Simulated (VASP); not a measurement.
Input of a VASP 6.6.1 run:

INCAR

```
SYSTEM = Sc3B2N
PREC = Accurate ; ENCUT = 600
EDIFF = 1E-6 ; ISMEAR = 0
SIGMA = 0.15 ; LREAL = .False.
LASPH = .True. ; NELM = 120
ALGO = Normal ; ISIF = 2
LWAVE = .False. ; LCHARG = .True.
GGA = PE ; LELF = .True.
LVHAR = .True. ; NBANDS = 31
GGA_COMPAT = .False.
```

The input KPOINTS:

```
regular mesh
0
Gamma
  5 5 5
  0 0 0
```

POSCAR

```
Sc3B2N
1.0
   -1.7000712118      1.7000712118      7.1133480128
    1.7000712118     -1.7000712118      7.1133480128
    1.7000712118      1.7000712118     -7.1133480128
Sc B N
3 2 1
Direct
    0.6548197796      0.6548197796      0.0000000000
    0.0000000000      0.0000000000      0.0000000000
    0.3451802204      0.3451802204      0.0000000000
    0.8286495185      0.8286495185      0.0000000000
    0.1713504815      0.1713504815      0.0000000000
    0.5000000000      0.5000000000      0.0000000000
```

Potentials or basis: VASP PAW PBE potentials, release 64 (Sc_sv, B, N).

The run is started by

```console
$ cat potpaw_PBE.64/Sc_sv/POTCAR potpaw_PBE.64/B/POTCAR potpaw_PBE.64/N/POTCAR > POTCAR
$ mpirun -np 1 vasp_std > vasp.out
```

(1) Estimate the largest force.

(2) Predict the band gap on the k mesh.

(3) Estimate the pressure.

## Answers

(1) 0.025 eV/Å.

(2) zero (bands 22 and 23 overlap by 1.75 eV).

(3) 0.2 GPa.

Caveat: the k points lie up to 0.38 Å⁻¹ apart, too coarse for converged energies and pressures of a metal.

Timing: the PBE single point behind this (6 atoms in its input) took 6.9 min of wall time on one MPI rank of Intel Xeon (Emerald Rapids). The host was shared with other jobs, which can slow a run.
